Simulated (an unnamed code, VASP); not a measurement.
SeF: VASP beside the unnamed code

```xyz
2
Lattice="0.0000 2.6007 2.6007 2.6007 0.0000 2.6007 2.6007 2.6007 0.0000" Properties=species:S:1:pos:R:3 pbc="T T T"
F     0.0000    0.0000    0.0000
Se    2.6007    2.6007    2.6007
```

Alike in both runs: functional PBE; k mesh 6 × 6 × 6; occupations fermi-dirac, width 0.0132 eV; no spin polarisation.

The unnamed code relaxed the structure, and its values are those at the end. VASP's run is a single point on that final structure, the one shown.

```csv
,VASP,unnamed code
version,VASP 6.6.1,unnamed code
potentials or method,"VASP PAW PBE potentials, release 64 (F, Se), cutoff 600 eV",PAW plane waves
valence electrons in the cell,13,23
```

|  | VASP | unnamed code | unnamed code less VASP |
| --- | --- | --- | --- |
| gap on the k mesh at the Fermi level (eV) | none | none | - |
| pressure (GPa) | -0.2 | 0.0 | +0.20 |

A gap of «none» marks a metal or a gap that the smearing closes. The functional is the same, so the differences come from potentials, cutoffs and numerics. VASP's potentials hold 13 valence electrons a cell and the unnamed code's 23, so a difference there can come from the potentials and not from the codes.

Cost of the runs:

|  | VASP | unnamed code |
| --- | --- | --- |
| wall time | not given | 4.5 s |
| run on | 1 core | 1 thread |
| processor | Intel Xeon Platinum 8259CL (Skylake/Cascade Lake) | Arm Neoverse V2 |
| launch command | `mpirun -np 1 vasp_std > vasp.out` | `dft run input.yaml --threads 1 --pin off --max-ram 2560MiB --backend cpu --events-out ev --progress --plain --runs-dir out` |

Each time is that of a single run on a shared host, so it is rough. The unnamed code's time covers its whole relaxation, of 5 steps. The unnamed code was a development build.
